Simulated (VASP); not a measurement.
# ZrC (P6_3/mmc) in VASP: relaxation of cell and atoms with PBE

Aim: the relaxation of cell and atoms of ZrC with PBE.

Everything below comes from runs of VASP 6.6.1. Logs are shortened: lines on timing, memory, paths and dates and some standing lists are left out, and cuts for length are marked.

### Step 1. The cell of the first run

Symmetry: P6_3/mmc, No. 194, hexagonal system. The conventional cell has a = 3.330 Å, b = 3.330 Å, c = 10.872 Å, α = 90.00°, β = 90.00°, γ = 120.00°. Zr (site symmetry -3m) has 6 C at 2.35 Å within 3.1 Å. Within 3.1 Å of Zr (site symmetry -6m2) lie 6 C at 2.35 Å. Within 3.1 Å of C (site symmetry 3m) lie 6 Zr at 2.35 Å and 1 C at 2.72 Å.

### Step 2. Relaxation of cell and atoms, PBE

Input file INCAR:

```
PREC     = Accurate       # precision mode
ENCUT    = 600            # plane-wave cutoff, eV
EDIFF    = 1E-6           # SCF threshold, eV
ISMEAR   = 0              # smearing method
SIGMA    = 0.1            # smearing width, eV
LREAL    = False          # projectors in reciprocal space
LASPH    = True           # aspherical terms in the spheres
NELM     = 100            # most SCF steps
ALGO     = Normal         # electronic algorithm
ISIF     = 3              # what is computed and relaxed
LWAVE    = False          # write WAVECAR
LCHARG   = False          # write CHGCAR
GGA      = PE             # functional
IBRION   = 2              # ionic algorithm
NSW      = 65             # ionic steps
EDIFFG   = -0.01          # ionic threshold
```

Input file KPOINTS:

```
Automatic mesh
0
Gamma
  12 12 5
```

Input file POSCAR:

```
ZrC
1.0
    3.3302707086      0.0000000000      0.0000000000
   -1.6651353543      2.8840990352      0.0000000000
    0.0000000000      0.0000000000     10.8718513641
Zr C
4 4
Direct
    0.0000000000      0.0000000000      0.0000000000
    0.3333333333      0.6666666667      0.2500000000
    0.0000000000      0.0000000000      0.5000000000
    0.6666666667      0.3333333333      0.7500000000
    0.6666666667      0.3333333333      0.1250000000
    0.6666666667      0.3333333333      0.3750000000
    0.3333333333      0.6666666667      0.6250000000
    0.3333333333      0.6666666667      0.8750000000
```

Potentials or basis: VASP PAW PBE potentials, release 64 (Zr_sv, C).

Launch:

```bash
> cat potpaw_PBE.64/Zr_sv/POTCAR potpaw_PBE.64/C/POTCAR > POTCAR
> mpirun -np 1 vasp_std > vasp.out
```

OUTCAR:

```text
PREC = Accurate
   ENCUT = 600
   EDIFF = 1E-6
   ISMEAR = 0
   LREAL = False
   LASPH = True
   NELM = 100
   ISIF = 3
   GGA = PE
   IBRION = 2
   NSW = 65
   EDIFFG = -0.01

 ion  position               nearest neighbor table
   1  0.000  0.000  0.000-   5 2.35   8 2.35   5 2.35   8 2.35   5 2.35   8 2.35   2 3.33   4 3.33
                             2 3.33   4 3.33   4 3.33   2 3.33
   2  0.333  0.667  0.250-   5 2.35   6 2.35   5 2.35   6 2.35   5 2.35   6 2.35   1 3.33   3 3.33
                             1 3.33   3 3.33   1 3.33   3 3.33
   3  0.000  0.000  0.500-   6 2.35   7 2.35   6 2.35   7 2.35   6 2.35   7 2.35   2 3.33   4 3.33
                             2 3.33   4 3.33   4 3.33   2 3.33
   4  0.667  0.333  0.750-   7 2.35   8 2.35   7 2.35   8 2.35   7 2.35   8 2.35   1 3.33   3 3.33
                             1 3.33   3 3.33   1 3.33   3 3.33
   5  0.667  0.333  0.125-   2 2.35   1 2.35   2 2.35   1 2.35   1 2.35   2 2.35
   6  0.667  0.333  0.375-   2 2.35   3 2.35   2 2.35   3 2.35   3 2.35   2 2.35
   7  0.333  0.667  0.625-   3 2.35   4 2.35   4 2.35   3 2.35   3 2.35   4 2.35
   8  0.333  0.667  0.875-   1 2.35   4 2.35   4 2.35   1 2.35   1 2.35   4 2.35

  LATTYP: Found a hexagonal cell.
 ALAT       =     3.3302707086
 C/A-ratio  =     3.2645548411

  Lattice vectors:

 A1 = (   3.3302707086,   0.0000000000,   0.0000000000)
 A2 = (  -1.6651353543,   2.8840990352,   0.0000000000)
 A3 = (   0.0000000000,   0.0000000000,  10.8718513641)

Analysis of symmetry for initial positions (statically):
=====================================================================
 Subroutine PRICEL returns:
 Original cell was already a primitive cell.

 Routine SETGRP: Setting up the symmetry group for a
 hexagonal supercell.

 Subroutine GETGRP returns: Found 24 space group operations
 (whereof 12 operations were pure point group operations)
 out of a pool of 24 trial point group operations.

The static configuration has the point symmetry D_3d.
 The point group associated with its full space group is D_6h.

Analysis of symmetry for dynamics (positions and initial velocities):
=====================================================================
 Subroutine PRICEL returns:
 Original cell was already a primitive cell.

 Routine SETGRP: Setting up the symmetry group for a
 hexagonal supercell.

 Subroutine GETGRP returns: Found 24 space group operations
 (whereof 12 operations were pure point group operations)
 out of a pool of 24 trial point group operations.

The dynamic configuration has the point symmetry D_3d.
 The point group associated with its full space group is D_6h.

 Subroutine INISYM returns: Found 24 space group operations
 (whereof 12 operations are pure point group operations),
 and found     1 'primitive' translations

----------------------------------------------------------------------------------------

                                     Primitive cell

  volume of cell :     104.4223

  direct lattice vectors                    reciprocal lattice vectors
     3.330270709  0.000000000  0.000000000     0.300275890  0.173364366  0.000000000
    -1.665135354  2.884099035  0.000000000     0.000000000  0.346728732  0.000000000
     0.000000000  0.000000000 10.871851364     0.000000000  0.000000000  0.091980654

  length of vectors
     3.330270709  3.330270709 10.871851364     0.346728732  0.346728732  0.091980654

  position of ions in fractional coordinates (direct lattice)
     0.000000000  0.000000000  0.000000000
     0.333333333  0.666666667  0.250000000
     0.000000000  0.000000000  0.500000000
     0.666666667  0.333333333  0.750000000
     0.666666667  0.333333333  0.125000000
     0.666666667  0.333333333  0.375000000
     0.333333333  0.666666667  0.625000000
     0.333333333  0.666666667  0.875000000

  ion indices of the primitive-cell ions
   primitive index   ion index
                 1           1
                 2           2
                 3           3
                 4           4
                 5           5
                 6           6
                 7           7
                 8           8

----------------------------------------------------------------------------------------

 KPOINTS: Automatic mesh

Automatic generation of k-mesh.
 Grid dimensions read from file:
 generate k-points for:   12   12    5

 Generating k-lattice:

  Cartesian coordinates                     Fractional coordinates (reciprocal lattice)
     0.025022991  0.014447030  0.000000000     0.083333333  0.000000000  0.000000000
     0.000000000  0.028894061  0.000000000     0.000000000  0.083333333  0.000000000
     0.000000000  0.000000000  0.018396131     0.000000000  0.000000000  0.200000000

  Length of vectors
     0.028894061  0.028894061  0.018396131

  Shift w.r.t. Gamma in fractional coordinates (k-lattice)
     0.000000000  0.000000000  0.000000000

 Subroutine IBZKPT returns following result:
 ===========================================

 Found     57 irreducible k-points:

 Following reciprocal coordinates:
            Coordinates               Weight
  0.000000  0.000000  0.000000      1.000000
  0.083333  0.000000  0.000000      6.000000
  0.166667  0.000000  0.000000      6.000000
  0.250000  0.000000  0.000000      6.000000
  0.333333  0.000000  0.000000      6.000000
  0.416667 -0.000000  0.000000      6.000000
[... 16 lines left out ...]
  0.250000  0.000000  0.200000     12.000000
  0.333333  0.000000  0.200000     12.000000
 [... further k-points ...]
   k-points           NKPTS =     57   k-points in BZ     NKDIM =     57   number of bands    NBANDS=     38
   number of dos      NEDOS =    301   number of ions     NIONS =      8
   total plane-waves  NPLWV =  70560
   dimension x,y,z NGX =    28 NGY =   28 NGZ =   90
   dimension x,y,z NGXF=    56 NGYF=   56 NGZF=  180
   ions per type =               4   4
   NGX,Y,Z   is equivalent  to a cutoff of  13.98, 13.98, 13.76 a.u.
   NGXF,Y,Z  is equivalent  to a cutoff of  27.96, 27.96, 27.52 a.u.
 SYSTEM =  unknown system
   PREC   = accura    normal or accurate (medium, high low for compatibility)
   ISTART =      0    job   : 0-new  1-cont  2-samecut
   ICHARG =      2    charge: 1-file 2-atom 10-const
   ISPIN  =      1    spin polarized calculation?
   LNONCOLLINEAR =      F non collinear calculations
   LSORBIT =      F    spin-orbit coupling
   LASPH  =      T    aspherical Exc in radial PAW
   ENCUT  =  600.0 eV  44.10 Ry    6.64 a.u.   6.65  6.65 21.71*2*pi/ulx,y,z
   NELM   =    100;   NELMIN=  2; NELMDL= -5     # of ELM steps
   EDIFF  = 0.1E-05   stopping-criterion for ELM
   LREAL  =      F    real-space projection
   EDIFFG = -.1E-01   stopping-criterion for IOM
   NSW    =     65    number of steps for IOM
   IBRION =      2    ionic relax: 0-MD 1-quasi-New 2-CG
   NFREE  =      1    steps in history (QN), initial steepest desc. (CG)
   ISIF   =      3    stress and relaxation
   ISYM   =      2    0-nonsym 1-usesym 2-fastsym
   POTIM  = 0.5000    time-step for ionic-motion
   TEBEG  =    0.0;   TEEND  =   0.0 temperature during run
   PSTRESS=    0.0 pullay stress
   NELECT =      64.0000    total number of electrons
   NUPDOWN=      -1.0000    fix difference up-down
   EMIN   =  10.00;   EMAX   =-10.00  energy-range for DOS
   EFERMI =   0.00;   METHOD = LEGACY
   ISMEAR =     0;   SIGMA  =   0.10  broadening in eV -4-tet -1-fermi 0-gaus
   EFERMI_NEDOS =   21; number of points for ismear=-14 and -15
   IALGO  =     38    algorithm
   IMIX   =      4    mixing-type and parameters
     AMIX     =   0.40;   BMIX     =  1.00
     AMIX_MAG =   1.60;   BMIX_MAG =  1.00
  volume/ion in A,a.u.               =      13.05        88.08
  Fermi-wavevector in a.u.,A,eV,Ry     =   1.390605  2.627862 26.310701  1.933782
  Thomas-Fermi vector in A             =   2.514524
   LORBIT       =      0    0 simple, 1 ext, 2 COOP (PROOUT), +10 PAW based schemes
   GGA     = PE    functional components
   LHFCALC =     F    Hartree Fock is set to
   AEXX    =    0.0000 exact exchange contribution
   IVDW    =     0    specifies the selected vdW correction
   LEPSILON=     F    determine dielectric tensor
   LRPA    =     F    only Hartree local field effects (RPA)
 conjugate gradient relaxation of ions
 non-spin polarized calculation
 Gauss-broadening in eV      SIGMA  =   0.10
  energy-cutoff  :      600.00
  volume of cell :      104.42
 maximum number of plane-waves:      3525
 NGX is ok and might be reduce to    28

--------------------------------------- Ionic step        1  -------------------------------------------

 number of electron      64.0000000 magnetization

 Free energy of the ion-electron system (eV)
  ---------------------------------------------------
  ext. energy  EPLUGINS =         0.00000000
  ---------------------------------------------------
  free energy    TOTEN  =       -77.10212995 eV

  energy without entropy =      -77.09645054  energy(sigma->0) =      -77.09929025

------------------------ aborting loop because EDIFF is reached ----------------------------------------

  FORCE on cell =-STRESS in cart. coord.  units (eV):
  Direction    XX          YY          ZZ          XY          YZ          ZX
  --------------------------------------------------------------------------------------
  -------------------------------------------------------------------------------------
  Total        0.6467586      0.6467586     -1.1049996      0.0000000      0.0000000     -0.0000000
  in kB        9.9233793      9.9233793    -16.9542849      0.0000000      0.0000000     -0.0000000
  external PRESSURE =       0.9641579 kB  Pullay stress =       0.0000000 kB
[... 195 lines left out ...]
  energy  without entropy=      -77.1115023416  energy(sigma->0) =      -77.11426121

--------------------------------------- Ionic step        6  -------------------------------------------

 number of electron      64.0000000 magnetization

 Free energy of the ion-electron system (eV)
  ---------------------------------------------------
  ext. energy  EPLUGINS =         0.00000000
  ---------------------------------------------------
  free energy    TOTEN  =       -77.11705826 eV

  energy without entropy =      -77.11154925  energy(sigma->0) =      -77.11430376

 E-fermi :   9.7218     XC(G=0): -12.1004

 val. band max:        9.6934526196   @ k =   0.3333   0.0833   0.0000
 cond. band min:       9.7321365987   @ k =   0.1667   0.1667   0.2000
 fundamental gap:      0.0386839791
 Fermi energy:         9.7218131182

 k-point     1 :       0.0000    0.0000    0.0000
  band No.  band energies     occupation
      1     -38.5858      2.00000
      2     -38.5702      2.00000
      3     -38.4212      2.00000
      4     -38.4050      2.00000
      5     -17.0968      2.00000
      6     -16.7359      2.00000
[... 973 lines left out ...]
     37      12.9619      0.00000
     38      13.3595      0.00000

 [... further k-points ...]
[... 5 lines left out ...]
  --------------------------------------------------------------------------------------
  -------------------------------------------------------------------------------------
  Total       -0.0175438     -0.0175438     -0.0461911      0.0000000     -0.0000000      0.0000000
  in kB       -0.2689953     -0.2689953     -0.7082371      0.0000000     -0.0000000      0.0000000
  external PRESSURE =      -0.4154092 kB  Pullay stress =       0.0000000 kB
[... 23 lines left out ...]
  FREE ENERGIE OF THE ION-ELECTRON SYSTEM (eV)
  ---------------------------------------------------
  free  energy   TOTEN  =       -77.1170582577 eV

  energy  without entropy=      -77.1115492537  energy(sigma->0) =      -77.11430376

 reached required accuracy - stopping structural energy minimisation
```

It took 8.3 min on 1 thread of Intel Xeon 6975P-C (Granite Rapids), shared host; peak memory 0.4 GiB.

Results:

* Free energy: -77.1171 eV
* Relaxed volume: 13.06 Å³/atom
* Relaxed cell: a = 3.342 Å, b = 3.342 Å, c = 10.806 Å, α = 90.00°, β = 90.00°, γ = 120.00°
* Space group after relaxing (to 0.1 Å): P6_3/mmc (No. 194)
* Energy gained by relaxing: 1.9 meV/atom
* Ionic steps: 6
* Pressure after relaxing: 0.0 GPa
* Largest force after relaxing: 0.004 eV/Å
* Band gap on the k mesh: zero (bands 32 and 33 overlap by 1.10 eV)

Forces on the atoms (eV/Å):
```
Zr   0.000  0.000  0.000
Zr   0.000  0.000  0.000
Zr   0.000  0.000  0.000
Zr   0.000  0.000  0.000
C    0.000  0.000  0.004
C    0.000  0.000 -0.004
C    0.000  0.000  0.004
C    0.000  0.000 -0.004
```

The path:
```
step  energy change (eV)  largest force (eV/Å)  pressure (GPa)  volume (Å³)
   1              0.0000                0.2909            0.10       104.42
   2             -0.0147                0.0345           -0.14       104.54
   3             -0.0147                0.0270           -0.15       104.54
   4             -0.0148                0.0003            0.25       104.36
   5             -0.0149                0.0099            0.10       104.42
   6             -0.0149                0.0035           -0.04       104.49
```

Final structure:
```
Zr C
1.0
     3.34159    0.00000    0.00000
    -1.67080    2.89390    0.00000
     0.00000    0.00000   10.80570
Zr C
4 4
Direct
  0.00000 0.00000 0.00000
  0.33333 0.66667 0.25000
  0.00000 0.00000 0.50000
  0.66667 0.33333 0.75000
  0.66667 0.33333 0.12350
  0.66667 0.33333 0.37650
  0.33333 0.66667 0.62350
  0.33333 0.66667 0.87650
```

The gap in the log of VASP goes by the Fermi energy; the results here count the filled bands.